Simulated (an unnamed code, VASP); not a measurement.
## Si: VASP beside the unnamed code

File INCAR:

```
PREC = Accurate ; ENCUT = 600
EDIFF = 1E-6 ; ISMEAR = 0
SIGMA = 0.02 ; LREAL = False
LASPH = True ; NELM = 60
ALGO = Normal ; ISIF = 3
LWAVE = False ; LCHARG = False
IBRION = 2 ; NSW = 100
EDIFFG = -0.005
```

Contents of KPOINTS:

```
Automatic mesh
0
Gamma
  12 12 12
```

Contents of POSCAR:

```
Si
1.0
    0.0000000000      2.7009711377      2.7009711377
    2.7009711377      0.0000000000      2.7009711377
    2.7009711377      2.7009711377      0.0000000000
Si
2
Direct
    0.7500000000      0.7500000000      0.7500000000
    0.5000000000      0.5000000000      0.5000000000
```

Input for the unnamed code:

```yaml
crystal:
  lattice:
    - [0.0, 2.7009711377, 2.7009711377]
    - [2.7009711377, 0.0, 2.7009711377]
    - [2.7009711377, 2.7009711377, 0.0]
  atoms:
    - { symbol: Si, position: [0.75, 0.75, 0.75] }
    - { symbol: Si, position: [0.5, 0.5, 0.5] }
basis:
  ecutwfc: 420
kpoints:
  mp_grid: { grid: [12, 12, 12] }
hamiltonian:
  xc: lda
scf:
  occupations: { method: gaussian, width: 0.02 }
output:
  forces: true
  stress: true
  eigenvalues: true
  write_density: true
  write_potential: true
  elf: true
  volumetric_format: npy
relax:
  adjacent_minimum: "off"
  f_tol: 0.005
  max_steps: 80
  cell: { stress_tol: 0.05 }
```

Alike in both runs: task relaxation of cell and atoms; functional LDA; k mesh 12 × 12 × 12; occupations gaussian, width 0.02 eV; no spin polarisation.

|  | VASP | unnamed code |
| --- | --- | --- |
| version | VASP 6.6.1 | unnamed code |
| potentials or method | VASP PAW LDA potentials, release 64 (Si) | scalar-relativistic, plane waves, PAW |
| plane-wave cutoff (eV) | 600 | 420 |
| valence electrons in the cell | 8 | 8 |

```csv
,VASP,unnamed code,unnamed code less VASP
"gap on the k mesh at the Fermi level, each at its own relaxed structure (eV)",0.44,0.44,+0.001
relaxed volume (Å³/atom),19.72,19.70,-0.011
relaxed length of the cell vector where the two differ most in proportion (Å),3.820,3.820,-0.0007
```

LDA's correlation is that of Perdew and Zunger in VASP and of Perdew and Wang (1992) in the unnamed code.

Run times:

- unnamed code: 0.64 s of wall time on 8 threads of an Intel Xeon 6975P-C (Granite Rapids), started by `dft run input.yaml --threads 8 --pin off --max-ram 20480MiB --backend cpu --events-out ev --progress --plain --runs-dir out`.

Each run was timed once on a shared host, so it is rough. The unnamed code's time covers its whole relaxation, of 2 steps. The unnamed code was a development build.
